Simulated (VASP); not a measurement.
# NaCl (I4_1md) in VASP: vibrations by perturbation theory with PBE

Aim: the vibrations by perturbation theory of NaCl with PBE.

All numbers are computed with VASP 6.6.1; they aren't measurements. Logs are shortened: lines on timing, memory, paths and dates and some standing lists are left out, and cuts for length are marked.

**1. The cell of the first run**

Symmetry: I4_1md, No. 109, tetragonal system. Conventional cell: a = 3.702 Å, b = 3.702 Å, c = 13.652 Å, α = 90.00°, β = 90.00°, γ = 90.00°. Within 3.9 Å of Na (site symmetry 2mm) lie 6 Cl at 2.87 to 2.90 Å and 8 Na at 3.70 to 3.88 Å. Within 3.9 Å of Cl (site symmetry 2mm) lie 6 Na at 2.87 to 2.90 Å and 8 Cl at 3.70 to 3.88 Å.

**2. Vibrations by perturbation theory, PBE**

Contents of INCAR:

```
SYSTEM = NaCl
PREC = Accurate ; ENCUT = 520
EDIFF = 1E-8 ; ISMEAR = 0
SIGMA = 0.01 ; LREAL = .False.
LASPH = .True. ; NELM = 100
ALGO = Normal ; ISIF = 2
LWAVE = .False. ; LCHARG = .True.
GGA = PE ; IBRION = 8
NSW = 1 ; LEPSILON = .True.
KPAR = 2
```

Contents of KPOINTS:

```
regular mesh
0
Gamma
  10 10 10
  0 0 0
```

Contents of POSCAR:

```
NaCl
1.0
   -1.8508534945      1.8508534945      6.8258786899
    1.8508534945     -1.8508534945      6.8258786899
    1.8508534945      1.8508534945     -6.8258786899
Na Cl
2 2
Direct
    0.2932896544      0.2932896544      0.0000000000
    0.0432896544      0.5432896544      0.5000000000
    0.7067103456      0.7067103456      0.0000000000
    0.4567103456      0.9567103456      0.5000000000
```

Potentials or basis: VASP PAW PBE potentials, release 64 (Na_pv, Cl).

The run is started by

```bash
$ cat potpaw_PBE.64/Na_pv/POTCAR potpaw_PBE.64/Cl/POTCAR > POTCAR
$ mpirun -np 2 vasp_std > vasp.out
```

OUTCAR:

```text
SYSTEM = NaCl
   PREC = Accurate
   ENCUT = 520
   EDIFF = 1E-8
   ISMEAR = 0
   LREAL = .False.
   LASPH = .True.
   NELM = 100
   ISIF = 2
   GGA = PE
   IBRION = 8
   NSW = 1
   LEPSILON = .True.

 ion  position               nearest neighbor table
   1  0.293  0.293  0.000-
   2  0.043  0.543  0.500-
   3  0.707  0.707  0.000-
   4  0.457  0.957  0.500-

  LATTYP: Found a body centered tetragonal cell.
 ALAT       =     3.7017069890
 C/A-ratio  =     3.6879627211

  Lattice vectors:

 A1 = (  -1.8508534945,   1.8508534945,   6.8258786899)
 A2 = (   1.8508534945,  -1.8508534945,   6.8258786899)
 A3 = (   1.8508534945,   1.8508534945,  -6.8258786899)

Analysis of symmetry for initial positions (statically):
=====================================================================
 Subroutine PRICEL returns:
 Original cell was already a primitive cell.

 Routine SETGRP: Setting up the symmetry group for a
 body centered tetragonal supercell.

 Subroutine GETGRP returns: Found  8 space group operations
 (whereof  4 operations were pure point group operations)
 out of a pool of 16 trial point group operations.

The static configuration has the point symmetry C_2v.
 The point group associated with its full space group is C_4v.

Analysis of symmetry for dynamics (positions and initial velocities):
=====================================================================
 Subroutine PRICEL returns:
 Original cell was already a primitive cell.

 Routine SETGRP: Setting up the symmetry group for a
 body centered tetragonal supercell.

 Subroutine GETGRP returns: Found  8 space group operations
 (whereof  4 operations were pure point group operations)
 out of a pool of 16 trial point group operations.

The dynamic configuration has the point symmetry C_2v.
 The point group associated with its full space group is C_4v.

 Subroutine INISYM returns: Found  8 space group operations
 (whereof  4 operations are pure point group operations),
 and found     1 'primitive' translations

----------------------------------------------------------------------------------------

                                     Primitive cell

  volume of cell :      93.5325

  direct lattice vectors                    reciprocal lattice vectors
    -1.850853494  1.850853494  6.825878690     0.000000000  0.270145639  0.073250643
     1.850853494 -1.850853494  6.825878690     0.270145639  0.000000000  0.073250643
     1.850853494  1.850853494 -6.825878690     0.270145639  0.270145639  0.000000000

  length of vectors
     7.310536041  7.310536041  7.310536041     0.279900559  0.279900559  0.382043627

  position of ions in fractional coordinates (direct lattice)
     0.293289654  0.293289654  0.000000000
     0.043289654  0.543289654  0.500000000
     0.706710346  0.706710346  0.000000000
     0.456710346  0.956710346  0.500000000

  ion indices of the primitive-cell ions
   primitive index   ion index
                 1           1
                 2           2
                 3           3
                 4           4

----------------------------------------------------------------------------------------

 KPOINTS: regular mesh

Automatic generation of k-mesh.
 Grid dimensions read from file:
 generate k-points for:   10   10   10

[... 658 lines left out ...]
  ---------------------------------------------------
  ---------------------------------------------------
  free energy    TOTEN  =        -0.44154349 eV

  energy without entropy =       -0.44154349

------------------------ aborting loop because EDIFF is reached ----------------------------------------

--------------------------------------- Ionic step        2  -------------------------------------------

------------------------ aborting loop because EDIFF is reached ----------------------------------------

--------------------------------------- Ionic step        3  -------------------------------------------

------------------------ aborting loop because EDIFF is reached ----------------------------------------

 PIEZOELECTRIC TENSOR FIELD DIRECTION 3  (e Angst)
 -----------------------------------------------------------------------------
     0.30883  0.00000  0.00000           ( -0.00770  0.00000  0.00000)
     0.00000  0.30883  0.00000           (  0.00000 -0.00770  0.00000)
     0.00000  0.00000 -0.65146           (  0.00000  0.00000  0.01733)

 PIEZOELECTRIC TENSOR FIELD DIRECTION 3  (C/m^2)
 -----------------------------------------------------------------------------
     0.05290  0.00000  0.00000
     0.00000  0.05290  0.00000
     0.00000  0.00000 -0.11159

[... ionic steps 4 to 9 ...]

--------------------------------------- Ionic step       10  -------------------------------------------

------------------------ aborting loop because EDIFF is reached ----------------------------------------

--------------------------------------- Ionic step       11  -------------------------------------------

------------------------ aborting loop because EDIFF is reached ----------------------------------------

--------------------------------------- Ionic step       12  -------------------------------------------

 Free energy of the ion-electron system (eV)
  ---------------------------------------------------
  ---------------------------------------------------
  free energy    TOTEN  =        -0.21886595 eV

  energy without entropy =       -0.21886595

------------------------ aborting loop because EDIFF is reached ----------------------------------------

 INTERNAL STRAIN TENSOR  FOR ION    3  DIRECTION 3   (eV/Angst):
 -----------------------------------------------------------------------------
     0.44818  0.00000  0.00000
     0.00000  0.51735  0.00000
     0.00000  0.00000 -0.31494

 MACROSCOPIC STATIC DIELECTRIC TENSOR (including local field effects in DFT)
 ------------------------------------------------------
           2.501851     0.000000     0.000000
           0.000000     2.501851     0.000000
           0.000000     0.000000     2.476725
 ------------------------------------------------------

 PIEZOELECTRIC TENSOR (including local field effects)  for field in x, y, z        (e  Angst)
          XX          YY          ZZ          XY          YZ          ZX
  --------------------------------------------------------------------------------
  x     0.00000     0.00000     0.00000     0.00000     0.00000     0.29022
  y     0.00000     0.00000     0.00000     0.00000     0.29022     0.00000
  z     0.30883     0.30883    -0.65146     0.00000     0.00000     0.00000

 PIEZOELECTRIC TENSOR (including local field effects)  for field in x, y, z        (C/m^2)
          XX          YY          ZZ          XY          YZ          ZX
  --------------------------------------------------------------------------------
  x     0.00000     0.00000     0.00000     0.00000     0.00000     0.04971
  y     0.00000     0.00000     0.00000     0.00000     0.04971     0.00000
  z     0.05290     0.05290    -0.11159     0.00000     0.00000     0.00000

 BORN EFFECTIVE CHARGES (including local field effects) (in |e|, cummulative output)
 ---------------------------------------------------------------------------------
 ion    1
    1     1.20851     0.00000     0.00000
    2     0.00000     1.06126     0.00000
    3     0.00000     0.00000     1.08562
 ion    2
    1     1.06126     0.00000     0.00000
    2     0.00000     1.20851     0.00000
    3     0.00000     0.00000     1.08562
 ion    3
    1    -1.06301     0.00000     0.00000
    2     0.00000    -1.20676     0.00000
    3     0.00000     0.00000    -1.08562
 ion    4
    1    -1.20676     0.00000     0.00000
    2     0.00000    -1.06301     0.00000
    3     0.00000     0.00000    -1.08562

 INTERNAL STRAIN TENSOR FOR ION    4 for displacements in x,y,z  (eV/Angst):
          X           Y           Z          XY          YZ          ZX
  --------------------------------------------------------------------------------
  x     0.00000     0.00000     0.00000     0.00000     0.00000     1.02291
  y     0.00000     0.00000     0.00000     0.00000    -0.05317     0.00000
  z     0.51735     0.44818    -0.31494     0.00000     0.00000     0.00000

 SECOND DERIVATIVES (NOT SYMMETRIZED)
 ------------------------------------
               1X          1Y          1Z          2X          2Y          2Z          3X          3Y          3Z          4X          4Y          4Z
  1X    -1.128289    0.000000    0.000000    0.022258    0.000000    0.000000    0.803821    0.000000    0.000000    0.302210    0.000000    0.000000
  1Y     0.000000   -0.903031    0.000000    0.000000    0.022735    0.000000    0.000000    0.777974    0.000000    0.000000    0.102323    0.000000
  1Z     0.000000    0.000000   -2.159344    0.000000    0.000000    1.227458    0.000000    0.000000    0.600353    0.000000    0.000000    0.331534
  2X     0.022735    0.000000    0.000000   -0.903031    0.000000    0.000000    0.102323    0.000000    0.000000    0.777974    0.000000    0.000000
  2Y     0.000000    0.022258    0.000000    0.000000   -1.128289    0.000000    0.000000    0.302210    0.000000    0.000000    0.803821    0.000000
  2Z     0.000000    0.000000    1.227458    0.000000    0.000000   -2.159344    0.000000    0.000000    0.331534    0.000000    0.000000    0.600353
  3X     0.801417    0.000000    0.000000    0.100139    0.000000    0.000000   -0.965011    0.000000    0.000000    0.063456    0.000000    0.000000
  3Y     0.000000    0.777059    0.000000    0.000000    0.300225    0.000000    0.000000   -1.140708    0.000000    0.000000    0.063424    0.000000
  3Z     0.000000    0.000000    0.584454    0.000000    0.000000    0.317091    0.000000    0.000000   -2.252888    0.000000    0.000000    1.351343
  4X     0.300225    0.000000    0.000000    0.777059    0.000000    0.000000    0.063424    0.000000    0.000000   -1.140708    0.000000    0.000000
  4Y     0.000000    0.100139    0.000000    0.000000    0.801417    0.000000    0.000000    0.063456    0.000000    0.000000   -0.965011    0.000000
  4Z     0.000000    0.000000    0.317091    0.000000    0.000000    0.584454    0.000000    0.000000    1.351343    0.000000    0.000000   -2.252888

 Eigenvectors and eigenvalues of the dynamical matrix
 ----------------------------------------------------

   1 f  =    6.038025 THz    37.938029 2PiTHz  201.406827 cm-1    24.971253 meV
             X         Y         Z           dx          dy          dz
      0.000000  0.000000  4.003919    -0.000000   -0.000000   -0.693687
      1.850853  0.000000  0.590980     0.000000   -0.000000    0.693687
      0.000000  0.000000  9.647838     0.000000    0.000000    0.137108
      1.850853 -0.000000  6.234899    -0.000000    0.000000   -0.137108
[... 71 lines left out ...]
  12 f/i=    0.032345 THz     0.203229 2PiTHz    1.078910 cm-1     0.133768 meV
             X         Y         Z           dx          dy          dz
      0.000000  0.000000  4.003919     0.000000    0.000000   -0.439044
      1.850853  0.000000  0.590980     0.000000    0.000000   -0.439044
      0.000000  0.000000  9.647838     0.000000    0.000000   -0.554293
      1.850853 -0.000000  6.234899     0.000000    0.000000   -0.554293

--------------------------------------------------------------------------------------------------------

 MACROSCOPIC STATIC DIELECTRIC TENSOR IONIC CONTRIBUTION
 ------------------------------------------------------
           5.057634     0.000000    -0.000000
          -0.000000     5.057634     0.000000
          -0.000000     0.000000     4.973892
 ------------------------------------------------------

 ELASTIC MODULI CONTR FROM IONIC RELAXATION (kBar)
 Direction    XX          YY          ZZ          XY          YZ          ZX
 --------------------------------------------------------------------------------
 XX          -9.1613     -8.3586      5.3295      0.0000      0.0000      0.0000
 YY          -8.3586     -9.1613      5.3295      0.0000      0.0000      0.0000
 ZZ           5.3295      5.3295     -3.2425      0.0000     -0.0000     -0.0000
 XY           0.0000      0.0000      0.0000      0.0000      0.0000      0.0000
 YZ           0.0000      0.0000     -0.0000      0.0000    -20.3268     -0.0000
 ZX           0.0000      0.0000     -0.0000      0.0000     -0.0000    -16.2029
 --------------------------------------------------------------------------------

 PIEZOELECTRIC TENSOR IONIC CONTR  for field in x, y, z        (C/m^2)
          XX          YY          ZZ          XY          YZ          ZX
  --------------------------------------------------------------------------------
  x     0.00000     0.00000    -0.00000     0.00000     0.00000    -0.21311
  y    -0.00000    -0.00000     0.00000     0.00000    -0.20845     0.00000
  z    -0.19641    -0.19641     0.11950     0.00000     0.00000     0.00000
```

Wall time 1.6 h (2 MPI ranks of AMD EPYC 9R45 (Zen 5), shared host); peak memory 1.3 GiB.

Results:

```yaml
Electronic_dielectric_tensor_diagonal: 2.50, 2.50, 2.48
Born_charges_mean_of_the_diagonal: Na +1.12; Cl -1.12 e
Highest_phonon_frequency_at_Γ_LO-TO_splitting_left_out: 201 cm⁻¹
```

Phonon frequencies in cm⁻¹ (negative: imaginary):
```csv
q point,frequencies
"(0.000, 0.000, 0.000)",-1 0 0 65 65 127 127 134 140 140 165 201
```

Electronic dielectric tensor:
```
2.50 0.00 0.00
0.00 2.50 0.00
0.00 0.00 2.48
```

Born effective charge tensors (e):
atom 1, Na
```
1.21 0.00 0.00
0.00 1.06 0.00
0.00 0.00 1.09
```
atom 2, Na
```
1.06 0.00 0.00
0.00 1.21 0.00
0.00 0.00 1.09
```
atom 3, Cl
```
-1.06  0.00  0.00
 0.00 -1.21  0.00
 0.00  0.00 -1.09
```
atom 4, Cl
```
-1.21  0.00  0.00
 0.00 -1.06  0.00
 0.00  0.00 -1.09
```
